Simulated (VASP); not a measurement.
Here is a VASP 6.6.1 calculation.

Contents of INCAR:

```
ALGO = Normal
EDIFF = 1E-6
ENCUT = 600
GGA = PE
GGA_COMPAT = False
ISIF = 2
ISMEAR = 0
LASPH = True
LCHARG = False
LREAL = False
LWAVE = False
NBANDS = 31
NELM = 120
PREC = Accurate
SIGMA = 0.15
```

The input KPOINTS:

```
k-points
0
Gamma
  3 3 2
```

File POSCAR:

```
MgCd2O3
1.0
    3.8485702372     -1.4377064587     -0.3722804378
   -2.4889096671      5.2629942250     -0.4022808047
   -0.2563749454     -2.3506929484      6.2898819704
Mg Cd O
1 2 3
Direct
    0.0000000000      0.5000000000      0.5000000000
    0.5000000000      0.5000000000      0.0000000000
    0.0000000000      0.0000000000      0.5000000000
    0.5000000000      0.0000000000      0.0000000000
    0.5000000000      0.0000000000      0.5000000000
    0.5000000000      0.5000000000      0.5000000000
```

Potentials or basis: VASP PAW PBE potentials, release 64 (Mg, Cd, O).

Run with:

```console
$ cat potpaw_PBE.64/Mg/POTCAR potpaw_PBE.64/Cd/POTCAR potpaw_PBE.64/O/POTCAR > POTCAR
$ mpirun -np 1 vasp_std > vasp.out
```

Question: What does it give for the pressure?

Answer: 0.9 GPa.

Question: Predict the band gap on the k mesh.

Answer: Zero (bands 22 and 23 overlap by 0.41 eV).

Stress tensor (GPa, compression positive):
```
 1.08 -0.14 -0.21
-0.14  1.03 -0.41
-0.21 -0.41  0.55
```

Caveat: the k points lie up to 0.56 Å⁻¹ apart; semilocal functionals underestimate gaps, and a narrow one can read as zero.

Run time: the PBE single point behind this (6 atoms in its input) took 88 s of wall time on one MPI rank of Intel Xeon 8481C. The host was shared with other jobs.
